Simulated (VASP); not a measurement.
# Mg3CdSe2O2 (P-4m2) in VASP: notebook

Runs on Mg3CdSe2O2. Level: PBE. Tasks: single point.

Program: VASP 6.6.1. These are calculated values, not measurements. Logs are shortened: lines on timing, memory, paths and dates and some standing lists are left out, and cuts for length are marked.

## 1. The cell of the first run

The structure is tetragonal, space group P-4m2 (No. 115). The conventional cell has a = 3.903 Å, b = 3.903 Å, c = 9.763 Å, α = 90.00°, β = 90.00°, γ = 90.00°. Mg (site symmetry -4m2) has 4 O at 2.05 Å within 2.7 Å. Within 3.0 Å of Mg (site symmetry 2mm) lie 4 O at 2.14 to 2.87 Å and 2 Se at 2.54 Å and 1 Mg at 2.98 Å. Within 3.5 Å of Cd (site symmetry -4m2) lie 4 Se at 2.63 Å. Within 3.4 Å of Se (site symmetry 2mm) lie 2 Mg at 2.54 Å and 2 Cd at 2.63 Å. Within 2.7 Å of O (site symmetry 2mm) lie 4 Mg at 2.05 to 2.14 Å.

## 2. Single point, PBE

The input, INCAR:

```
PREC = Accurate
ENCUT = 600
EDIFF = 1E-6
ISMEAR = 0
SIGMA = 0.1
LREAL = F
LASPH = T
NELM = 120
ALGO = Normal
ISIF = 2
LWAVE = F
LCHARG = F
GGA = PE
NBANDS = 31
GGA_COMPAT = F
```

The input, KPOINTS:

```
Automatic mesh
0
Gamma
  4 4 2
```

The input, POSCAR:

```
Mg3CdSe2O2
1.0
    3.9028484315      0.0000000000      0.0000000000
    0.0000000000      3.9028484315      0.0000000000
    0.0000000000      0.0000000000      9.7631618338
Mg Cd Se O
3 1 2 2
Direct
    0.0000000000      0.0000000000      0.0000000000
    0.5000000000      0.5000000000      0.8472782852
    0.5000000000      0.5000000000      0.1527217148
    0.0000000000      0.0000000000      0.5000000000
    0.5000000000      0.0000000000      0.6806341229
    0.0000000000      0.5000000000      0.3193658771
    0.5000000000      0.0000000000      0.0626478644
    0.0000000000      0.5000000000      0.9373521356
```

Potentials or basis: VASP PAW PBE potentials, release 64 (Mg, Cd, Se, O).

On the command line:

```bash
cat potpaw_PBE.64/Mg/POTCAR potpaw_PBE.64/Cd/POTCAR potpaw_PBE.64/Se/POTCAR potpaw_PBE.64/O/POTCAR > POTCAR
mpirun -np 1 vasp_std > vasp.out
```

OUTCAR:

```text
PREC = Accurate
   ENCUT = 600
   EDIFF = 1E-6
   ISMEAR = 0
   LREAL = F
   LASPH = T
   NELM = 120
   ISIF = 2
   GGA = PE

 ion  position               nearest neighbor table
   1  0.000  0.000  0.000-   7 2.05   8 2.05   8 2.05   7 2.05   2 3.14   3 3.14   2 3.14   2 3.14
                             3 3.14   3 3.14   2 3.14   3 3.14
   2  0.500  0.500  0.847-   8 2.14   8 2.14   5 2.54   5 2.54   3 2.98   1 3.14   1 3.14   1 3.14
                             1 3.14
   3  0.500  0.500  0.153-   7 2.14   7 2.14   6 2.54   6 2.54   2 2.98   1 3.14   1 3.14   1 3.14
                             1 3.14
   4  0.000  0.000  0.500-   5 2.63   6 2.63   6 2.63   5 2.63
   5  0.500  0.000  0.681-   2 2.54   2 2.54   4 2.63   4 2.63
   6  0.000  0.500  0.319-   3 2.54   3 2.54   4 2.63   4 2.63
   7  0.500  0.000  0.063-   1 2.05   1 2.05   3 2.14   3 2.14
   8  0.000  0.500  0.937-   1 2.05   1 2.05   2 2.14   2 2.14

  LATTYP: Found a simple tetragonal cell.
 ALAT       =     3.9028484315
 C/A-ratio  =     2.5015477811

  Lattice vectors:

 A1 = (   3.9028484315,   0.0000000000,   0.0000000000)
 A2 = (   0.0000000000,   3.9028484315,   0.0000000000)
 A3 = (   0.0000000000,   0.0000000000,   9.7631618338)

Analysis of symmetry for initial positions (statically):
=====================================================================
 Subroutine PRICEL returns:
 Original cell was already a primitive cell.

 Routine SETGRP: Setting up the symmetry group for a
 simple tetragonal supercell.

 Subroutine GETGRP returns: Found  8 space group operations
 (whereof  8 operations were pure point group operations)
 out of a pool of 16 trial point group operations.

The static configuration has the point symmetry D_2d.

Analysis of symmetry for dynamics (positions and initial velocities):
=====================================================================
 Subroutine PRICEL returns:
 Original cell was already a primitive cell.

 Routine SETGRP: Setting up the symmetry group for a
 simple tetragonal supercell.

 Subroutine GETGRP returns: Found  8 space group operations
 (whereof  8 operations were pure point group operations)
 out of a pool of 16 trial point group operations.

The dynamic configuration has the point symmetry D_2d.

 Subroutine INISYM returns: Found  8 space group operations
 (whereof  8 operations are pure point group operations),
 and found     1 'primitive' translations

----------------------------------------------------------------------------------------

                                     Primitive cell

  volume of cell :     148.7147

  direct lattice vectors                    reciprocal lattice vectors
     3.902848431  0.000000000  0.000000000     0.256223119  0.000000000  0.000000000
     0.000000000  3.902848431  0.000000000     0.000000000  0.256223119  0.000000000
     0.000000000  0.000000000  9.763161834     0.000000000  0.000000000  0.102425835

  length of vectors
     3.902848431  3.902848431  9.763161834     0.256223119  0.256223119  0.102425835

  position of ions in fractional coordinates (direct lattice)
     0.000000000  0.000000000  0.000000000
     0.500000000  0.500000000  0.847278285
     0.500000000  0.500000000  0.152721715
     0.000000000  0.000000000  0.500000000
     0.500000000  0.000000000  0.680634123
     0.000000000  0.500000000  0.319365877
     0.500000000  0.000000000  0.062647864
     0.000000000  0.500000000  0.937352136

  ion indices of the primitive-cell ions
   primitive index   ion index
                 1           1
                 2           2
                 3           3
                 4           4
                 5           5
                 6           6
                 7           7
                 8           8

----------------------------------------------------------------------------------------

 KPOINTS: Automatic mesh

Automatic generation of k-mesh.
 Grid dimensions read from file:
 generate k-points for:    4    4    2

 Generating k-lattice:

  Cartesian coordinates                     Fractional coordinates (reciprocal lattice)
     0.064055780  0.000000000  0.000000000     0.250000000  0.000000000  0.000000000
     0.000000000  0.064055780  0.000000000     0.000000000  0.250000000  0.000000000
     0.000000000  0.000000000  0.051212917     0.000000000  0.000000000  0.500000000

  Length of vectors
     0.064055780  0.064055780  0.051212917

  Shift w.r.t. Gamma in fractional coordinates (k-lattice)
     0.000000000  0.000000000  0.000000000

 Subroutine IBZKPT returns following result:
 ===========================================

 Found     12 irreducible k-points:

 Following reciprocal coordinates:
            Coordinates               Weight
  0.000000  0.000000  0.000000      1.000000
  0.250000  0.000000  0.000000      4.000000
  0.500000  0.000000  0.000000      2.000000
  0.250000  0.250000  0.000000      4.000000
  0.500000  0.250000  0.000000      4.000000
  0.500000  0.500000  0.000000      1.000000
  0.000000  0.000000  0.500000      1.000000
  0.250000  0.000000  0.500000      4.000000
  0.500000  0.000000  0.500000      2.000000
  0.250000  0.250000  0.500000      4.000000
  0.500000  0.250000  0.500000      4.000000
  0.500000  0.500000  0.500000      1.000000
   k-points           NKPTS =     12   k-points in BZ     NKDIM =     12   number of bands    NBANDS=     31
   number of dos      NEDOS =    301   number of ions     NIONS =      8
   total plane-waves  NPLWV =  81920
   dimension x,y,z NGX =    32 NGY =   32 NGZ =   80
   dimension x,y,z NGXF=    64 NGYF=   64 NGZF=  160
   ions per type =               3   1   2   2
   NGX,Y,Z   is equivalent  to a cutoff of  13.63, 13.63, 13.62 a.u.
   NGXF,Y,Z  is equivalent  to a cutoff of  27.26, 27.26, 27.24 a.u.
 SYSTEM =  unknown system
   PREC   = accura    normal or accurate (medium, high low for compatibility)
   ISTART =      0    job   : 0-new  1-cont  2-samecut
   ICHARG =      2    charge: 1-file 2-atom 10-const
   ISPIN  =      1    spin polarized calculation?
   LNONCOLLINEAR =      F non collinear calculations
   LSORBIT =      F    spin-orbit coupling
   LASPH  =      T    aspherical Exc in radial PAW
   ENCUT  =  600.0 eV  44.10 Ry    6.64 a.u.   7.79  7.79 19.50*2*pi/ulx,y,z
   NELM   =    120;   NELMIN=  2; NELMDL= -5     # of ELM steps
   EDIFF  = 0.1E-05   stopping-criterion for ELM
   LREAL  =      F    real-space projection
   EDIFFG = 0.1E-04   stopping-criterion for IOM
   NSW    =      0    number of steps for IOM
   IBRION =     -1    ionic relax: 0-MD 1-quasi-New 2-CG
   NFREE  =      0    steps in history (QN), initial steepest desc. (CG)
   ISIF   =      2    stress and relaxation
   ISYM   =      2    0-nonsym 1-usesym 2-fastsym
   POTIM  = 0.5000    time-step for ionic-motion
   TEBEG  =    0.0;   TEEND  =   0.0 temperature during run
   PSTRESS=    0.0 pullay stress
   NELECT =      42.0000    total number of electrons
   NUPDOWN=      -1.0000    fix difference up-down
   EMIN   =  10.00;   EMAX   =-10.00  energy-range for DOS
   EFERMI =   0.00;   METHOD = LEGACY
   ISMEAR =     0;   SIGMA  =   0.10  broadening in eV -4-tet -1-fermi 0-gaus
   EFERMI_NEDOS =   21; number of points for ismear=-14 and -15
   IALGO  =     38    algorithm
   IMIX   =      4    mixing-type and parameters
     AMIX     =   0.40;   BMIX     =  1.00
     AMIX_MAG =   1.60;   BMIX_MAG =  1.00
  volume/ion in A,a.u.               =      18.59       125.45
  Fermi-wavevector in a.u.,A,eV,Ry     =   1.074088  2.029733 15.696574  1.153666
  Thomas-Fermi vector in A             =   2.209906
   LORBIT       =      0    0 simple, 1 ext, 2 COOP (PROOUT), +10 PAW based schemes
   GGA     = PE    functional components
   LHFCALC =     F    Hartree Fock is set to
   AEXX    =    0.0000 exact exchange contribution
   IVDW    =     0    specifies the selected vdW correction
   LEPSILON=     F    determine dielectric tensor
   LRPA    =     F    only Hartree local field effects (RPA)
 non-spin polarized calculation
 Gauss-broadening in eV      SIGMA  =   0.10
  energy-cutoff  :      600.00
  volume of cell :      148.71
 maximum number of plane-waves:      5000
 NGX is ok and might be reduce to    32

 number of electron      41.9999983 magnetization

 Free energy of the ion-electron system (eV)
  ---------------------------------------------------
  ext. energy  EPLUGINS =         0.00000000
  ---------------------------------------------------
  free energy    TOTEN  =       -35.22544913 eV

  energy without entropy =      -35.22544913  energy(sigma->0) =      -35.22544913

 E-fermi :   2.5228     XC(G=0):  -9.2206

 val. band max:        2.0147929836   @ k =   0.2500   0.0000   0.5000
 cond. band min:       3.1531911525   @ k =   0.0000   0.0000   0.0000
 fundamental gap:      1.1383981688
 Fermi energy:         2.5227769927

 k-point     1 :       0.0000    0.0000    0.0000
  band No.  band energies     occupation
      1     -15.6215      2.00000
      2     -14.8447      2.00000
      3     -10.2654      2.00000
      4     -10.0416      2.00000
      5      -5.7613      2.00000
      6      -5.7295      2.00000
[... 23 lines left out ...]
     30       9.2602      0.00000
     31       9.6750      0.00000

 k-point     2 :       0.2500    0.0000    0.0000
  band No.  band energies     occupation
      1     -15.4786      2.00000
      2     -14.9233      2.00000
      3     -10.1011      2.00000
      4      -9.9436      2.00000
      5      -5.7712      2.00000
      6      -5.7185      2.00000
[... 23 lines left out ...]
     30       9.7957      0.00000
     31      10.1614      0.00000

 k-point     3 :       0.5000    0.0000    0.0000
  band No.  band energies     occupation
      1     -15.1741      2.00000
      2     -15.1632      2.00000
      3      -9.9031      2.00000
      4      -9.8611      2.00000
      5      -5.7463      2.00000
      6      -5.7071      2.00000
[... 295 lines left out ...]
     30       9.6157      0.00000
     31       9.8237      0.00000

 k-point    12 :       0.5000    0.5000    0.5000
  band No.  band energies     occupation
      1     -15.0856      2.00000
      2     -15.0856      2.00000
      3      -9.6236      2.00000
      4      -9.6236      2.00000
      5      -5.6994      2.00000
      6      -5.5776      2.00000
[... 23 lines left out ...]
     30       9.7232      0.00000
     31      10.5061      0.00000

------------------------ aborting loop because EDIFF is reached ----------------------------------------

  FORCE on cell =-STRESS in cart. coord.  units (eV):
  Direction    XX          YY          ZZ          XY          YZ          ZX
  --------------------------------------------------------------------------------------
  -------------------------------------------------------------------------------------
  Total       -0.3726732     -0.3726732      0.1022808      0.0000000      0.0000000      0.0000000
  in kB       -4.0149939     -4.0149939      1.1019220      0.0000000      0.0000000      0.0000000
  external PRESSURE =      -2.3093553 kB  Pullay stress =       0.0000000 kB

 VOLUME and BASIS-vectors are now :
 -----------------------------------------------------------------------------
  energy-cutoff  :      600.00
  volume of cell :      148.71
      direct lattice vectors                 reciprocal lattice vectors
     3.902848431  0.000000000  0.000000000     0.256223119  0.000000000  0.000000000
     0.000000000  3.902848431  0.000000000     0.000000000  0.256223119  0.000000000
     0.000000000  0.000000000  9.763161834     0.000000000  0.000000000  0.102425835

 POSITION                                       TOTAL-FORCE (eV/Angst)
 -----------------------------------------------------------------------------------
      0.00000      0.00000      0.00000         0.000000      0.000000      0.000000
      1.95142      1.95142      8.27212         0.000000      0.000000      0.031655
      1.95142      1.95142      1.49105         0.000000      0.000000     -0.031655
      0.00000      0.00000      4.88158         0.000000     -0.000000      0.000000
      1.95142      0.00000      6.64514         0.000000     -0.000000     -0.013327
      0.00000      1.95142      3.11802         0.000000      0.000000      0.013327
      1.95142      0.00000      0.61164        -0.000000      0.000000     -0.030806
      0.00000      1.95142      9.15152         0.000000      0.000000      0.030806
 -----------------------------------------------------------------------------------
    total drift:                                0.000000      0.000000     -0.000000

  FREE ENERGIE OF THE ION-ELECTRON SYSTEM (eV)
  ---------------------------------------------------
  free  energy   TOTEN  =       -35.2254491308 eV

  energy  without entropy=      -35.2254491308  energy(sigma->0) =      -35.22544913
```

It took 82 s on 1 thread of Intel Xeon 8481C, shared host; peak memory 0.32 GiB.

Results:

| Quantity | Value |
| --- | --- |
| Free energy | -35.2254 eV |
| Pressure | -0.2 GPa |
| Largest force | 0.032 eV/Å |
| Band gap on the k mesh | 1.14 eV (least direct gap 1.20 eV) |

Forces in eV/Å, atoms in the order of the input:
```
Mg   0.000  0.000  0.000
Mg   0.000  0.000  0.032
Mg   0.000  0.000 -0.032
Cd   0.000  0.000  0.000
Se   0.000  0.000 -0.013
Se   0.000  0.000  0.013
O    0.000  0.000 -0.031
O    0.000  0.000  0.031
```

A k mesh can miss the band edges.

## 3. Single point, PBE

This run uses another cell than the first one, of 26.43 Å³/atom.

The input, INCAR:

```
SYSTEM = Mg3CdSe2O2
PREC = Accurate ; ENCUT = 600
EDIFF = 1E-6 ; ISMEAR = 0
SIGMA = 0.15 ; LREAL = .False.
LASPH = .True. ; NELM = 120
ALGO = Normal ; ISIF = 2
LWAVE = .False. ; LCHARG = .False.
GGA = PE ; NBANDS = 31
GGA_COMPAT = .False.
```

The input, KPOINTS:

```
Automatic mesh
0
Gamma
  3 3 2
  0 0 0
```

The input, POSCAR:

```
Mg3CdSe2O2
1.0
    4.6757974758      0.0000000000      0.0000000000
    0.0000000000      4.6757974758      0.0000000000
    0.0000000000      0.0000000000      9.6708982171
Mg Cd Se O
3 1 2 2
Direct
    0.5000000000      0.5000000000      0.5000000000
    0.0000000000      0.0000000000      0.1822654758
    0.0000000000      0.0000000000      0.8177345242
    0.0000000000      0.0000000000      0.5000000000
    0.0000000000      0.5000000000      0.3481875127
    0.5000000000      0.0000000000      0.6518124873
    0.0000000000      0.0000000000      0.0000000000
    0.5000000000      0.5000000000      0.0000000000
```

Potentials or basis: VASP PAW PBE potentials, release 64 (Mg, Cd, Se, O).

On the command line:

```bash
cat potpaw_PBE.64/Mg/POTCAR potpaw_PBE.64/Cd/POTCAR potpaw_PBE.64/Se/POTCAR potpaw_PBE.64/O/POTCAR > POTCAR
mpirun -np 1 vasp_std > vasp.out
```

Wall time 2 min (1 thread of Intel Xeon 8481C, shared host); peak memory 0.39 GiB.

Results (log left out):

```
Free energy            : -24.7495 eV
Pressure               : 0.1 GPa
Largest force          : 0.078 eV/Å
Band gap on the k mesh : zero (bands 21 and 22 overlap by 0.22 eV)
```

Forces in eV/Å, atoms in the order of the input:
```
Mg   0.000  0.000  0.000
Mg   0.000  0.000  0.078
Mg   0.000  0.000 -0.078
Cd   0.000  0.000  0.000
Se   0.000  0.000 -0.009
Se   0.000  0.000  0.009
O    0.000  0.000  0.000
O    0.000  0.000  0.000
```

Stress tensor (GPa, compression positive):
```
-0.06  0.00  0.00
 0.00 -0.06  0.00
 0.00  0.00  0.42
```

Levels at points of the mesh, in eV from the Fermi level:
```
           k point  band 19  band 20  band 21  band 22  band 23  band 24
(0.00, 0.00, 0.00)    -1.28    -0.38    -0.16     0.05     0.05     0.24
(0.00, 0.00, 0.50)    -1.27    -0.44    -0.29     0.05     0.05     0.51
```

Caveat: the k points lie up to 0.45 Å⁻¹ apart; semilocal functionals underestimate gaps, and a narrow one can read as zero.

The gap in the log of VASP goes by the Fermi energy; the results here count the filled bands.